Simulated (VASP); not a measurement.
Tm2N:

```xyz
6
Lattice="3.3063 0.0106 -0.0263 0.0106 3.2019 -0.0362 -0.1199 -0.1656 14.6423" Properties=species:S:1:pos:R:3 pbc="T T T"
Tm    0.0553   -0.1308    0.0472
Tm   -0.0156   -0.0356    7.3495
Tm    3.1143    0.0088    3.5013
Tm   -0.1071    3.1194   10.9617
N     1.7806    1.5590    0.0495
N     1.5664    1.5730    7.2506
```

```yaml
Program: VASP 6.6.1
Task: relaxation of cell and atoms
Functional: PBE
Potentials_or_basis: VASP PAW PBE potentials, release 64 (Tm_3, N), 4f in core
Cutoff: 600 eV
k_mesh: 6 × 6 × 2
Occupations: gaussian, width 0.2 eV
Spin: no spin polarisation
```

At the start: pressure -0.4 GPa; volume 25.83 Å³/atom.

How do energy, volume and symmetry change on relaxing?

Over 48 steps the energy falls by 872.5 meV/atom and the volume is 18.87 Å³/atom (-26.9 %); space group P1 (No. 1, to 0.1 Å) before, P4/mmm (No. 123, to 0.1 Å).

Step by step:
```
step  energy change (eV)  largest force (eV/Å)  pressure (GPa)  volume (Å³)
   1              0.0000                0.6608           -0.40       154.98
   3             -0.0944                0.4173            0.35       153.46
   5             -0.1636                0.3824           -0.84       155.25
   7             -0.3147                0.8810            0.66       151.38
   9             -0.4575                2.3576            3.28       144.61
  11             -0.5089                2.5661            3.33       143.85
  13             -0.6648                3.5223            3.74       140.33
  15             -0.6804                4.3412            4.36       137.75
  17             -1.2063                3.7088            1.65       134.89
  19             -1.3138                3.6864            0.91       131.84
  21             -2.1636                1.9263           -2.73       132.81
  23             -2.7713                1.4291           -6.67       134.22
  25             -3.6699                1.1579            3.04       116.04
  27             -3.9576                1.3203            5.51       112.19
  29             -4.4938                2.0864            1.68       115.27
  31             -4.6185                1.4762           -2.71       120.28
  33             -4.9656                0.8797            1.16       113.39
  35             -5.1178                0.7773           -2.11       115.88
  37             -5.1692                0.6338            0.32       113.06
  39             -5.2221                0.2010           -0.43       113.50
  41             -5.2283                0.1339            0.54       112.51
  43             -5.2319                0.0708           -0.12       113.25
  45             -5.2341                0.0500            0.00       113.04
  47             -5.2350                0.0294            0.09       112.96
  48             -5.2353                0.0159           -0.17       113.24
```

Final structure:
```cif
data_structure
_symmetry_space_group_name_H-M 'P 1'
_symmetry_Int_Tables_number 1
_cell_length_a 3.4646
_cell_length_b 3.4633
_cell_length_c 13.5528
_cell_angle_alpha 120.400
_cell_angle_beta 120.416
_cell_angle_gamma 90.306
_cell_volume 113.24
loop_
_atom_site_label
_atom_site_type_symbol
_atom_site_fract_x
_atom_site_fract_y
_atom_site_fract_z
_atom_site_occupancy
Tm1 Tm 0.99980 0.99906 0.00002 1
Tm2 Tm 0.99954 0.00075 0.50004 1
Tm3 Tm 0.99999 0.00021 0.25016 1
Tm4 Tm 0.00034 0.99962 0.74988 1
N1 N 0.50073 0.49905 0.99985 1
N2 N 0.49960 0.50131 0.50005 1
```

Caveat: the volume moved by over 15 % at a fixed basis, so the end points are rough; the run has no spin polarisation.

Cost: the PBE cell relaxation behind this (6 atoms in its input) took 66 min of wall time on one MPI rank of Intel Xeon 6975P-C (Granite Rapids). Launch command: `mpirun -np 1 vasp_std > vasp.out`. The host was shared with other jobs.
